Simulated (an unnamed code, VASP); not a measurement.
Ni: VASP beside the unnamed code

```
Ni
1.0
     2.55830    0.00000    0.00000
    -1.27915    2.21555    0.00000
     0.00000    0.00000    8.38902
Ni
4
Cartesian
  -1.2791 2.2156 0.0000
  -1.2791 2.2156 4.1945
  0.0000 1.4770 2.0973
  1.2791 0.7385 6.2918
```

Alike in both runs: task single point; functional BLYP; k mesh 16 × 16 × 5; occupations fermi-dirac, width 0.1 eV; no spin polarisation.

```csv
,VASP,unnamed code
version,VASP 6.6.1,unnamed code
potentials or method,"VASP PAW PBE potentials, release 64 (Ni)","plane waves (420 eV) with PAW, scalar-relativistic"
plane-wave cutoff (eV),520,420
valence electrons in the cell,40,72
```

```tsv
	VASP	unnamed code	unnamed code less VASP
pressure (GPa)	-5.8	-6.0	-0.25
traceless stress, the component that is largest in VASP (GPa)	-0.05	-0.01	+0.037
```

VASP's potentials were made for PBE, not for BLYP. With one functional, cell and mesh, what is left measures potentials, basis and numerics. VASP's potentials hold 40 valence electrons a cell and the unnamed code's 72, so a difference there can come from the potentials and not from the codes.

Run times:

|  | VASP | unnamed code |
| --- | --- | --- |
| wall time | not given | 4.3 s |
| run on | 1 core | 2 threads |
| processor | Intel Xeon 6975P-C (Granite Rapids) | AMD EPYC 7R43 (Zen 3) |
| launch command | `mpirun -np 1 vasp_std > vasp.out` | `dft run input.yaml --threads 2 --pin off --max-ram 5120MiB --backend cpu --events-out ev --progress --plain --runs-dir out` |

Each run was timed once on a host shared with other jobs, which can slow it. A run may also have computed things that aren't shown. The unnamed code was a development build. These times show the scale of the cost.
